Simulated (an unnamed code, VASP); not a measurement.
Two plane-wave programs on HgTe

POSCAR

```
HgTe
1.0
   -3.0456030000      3.0456030000      1.5594100000
    3.0456030000     -3.0456030000      1.5594100000
    3.0456030000      3.0456030000     -1.5594100000
Hg Te
1 1
Direct
    0.7500000000      0.2500000000      0.5000000000
    0.0000000000      0.0000000000      0.0000000000
```

The input INCAR.step1:

```
SYSTEM = HgTe
PREC = Accurate ; ENCUT = 520
EDIFF = 1E-5 ; ISMEAR = -1
SIGMA = 0.05 ; LREAL = .FALSE.
LASPH = .TRUE. ; NELM = 150
ALGO = Normal ; ISIF = 2
LWAVE = .TRUE. ; LCHARG = .FALSE.
LNONCOLLINEAR = .TRUE. ; MAGMOM = 0 0 0 0 0 0
LORBIT = 11 ; LSORBIT = .TRUE.
GGA_COMPAT = .FALSE. ; LORBMOM = .TRUE.
GGA = PE ; NBANDS = 30
KPAR = 2
```

Contents of INCAR.step2:

```
SYSTEM = HgTe
PREC = Accurate ; ENCUT = 520
EDIFF = 1E-6 ; ISMEAR = -1
SIGMA = 0.05 ; LREAL = .FALSE.
LASPH = .TRUE. ; NELM = 150
ALGO = Normal ; ISIF = 2
LWAVE = .FALSE. ; LCHARG = .FALSE.
LNONCOLLINEAR = .TRUE. ; MAGMOM = 0 0 0 0 0 0
LORBIT = 11 ; LSORBIT = .TRUE.
GGA_COMPAT = .FALSE. ; LORBMOM = .TRUE.
GGA = PE ; LHFCALC = .TRUE.
HFSCREEN = 0.2079 ; PRECFOCK = Normal
ISTART = 1 ; NBANDS = 30
KPAR = 2
```

File KPOINTS:

```
Automatic mesh
0
G
  4 4 4
  0 0 0
```

Contents of input:

```
crystal:
  lattice:
    - [-3.045603, 3.045603, 1.55941]
    - [3.045603, -3.045603, 1.55941]
    - [3.045603, 3.045603, -1.55941]
  atoms:
    - { symbol: Hg, position: [0.75, 0.25, 0.5] }
    - { symbol: Te, position: [0.0, 0.0, 0.0] }
hamiltonian:
  xc: hse06
  pseudopotentials: { kind: paw_fr }
magnetization:
  noncollinear: true
  spin_orbit: true
kpoints:
  mp_grid: { grid: [4, 4, 4] }
scf:
  occupations: { method: fermi_dirac, width: 0.05 }
output:
  forces: true
  stress: true
  eigenvalues: true
```

Alike in both runs: task single point; functional HSE06; k mesh 4 × 4 × 4; occupations fermi-dirac, width 0.05 eV; non-collinear spin, spin-orbit coupling.

```csv
,VASP,unnamed code
version,VASP 6.6.1,unnamed code
potentials or method,"VASP PAW PBE potentials, release 64 (Hg, Te)",unnamed-code PAW
plane-wave cutoff (eV),520,420
valence electrons in the cell,18,36
```

```csv
,VASP,unnamed code,unnamed code less VASP
pressure (GPa),-2.5,-2.4,+0.04
"traceless stress, the component that is largest in VASP (GPa)",7.49,7.69,+0.203
```

VASP's potentials hold 18 valence electrons a cell and the unnamed code's 36, so a difference there can come from the potentials and not from the codes.

The k mesh is coarse, so the values compare programs but aren't converged.

Run times:

- unnamed code: 45 s of wall time on 1 NVIDIA H100 GPU, with 2 threads of an AMD EPYC 7R13 (Zen 3).

Each time is that of a single run on a host shared with other jobs, which can slow it. A time includes anything else that the run computed. The unnamed code was a development build.
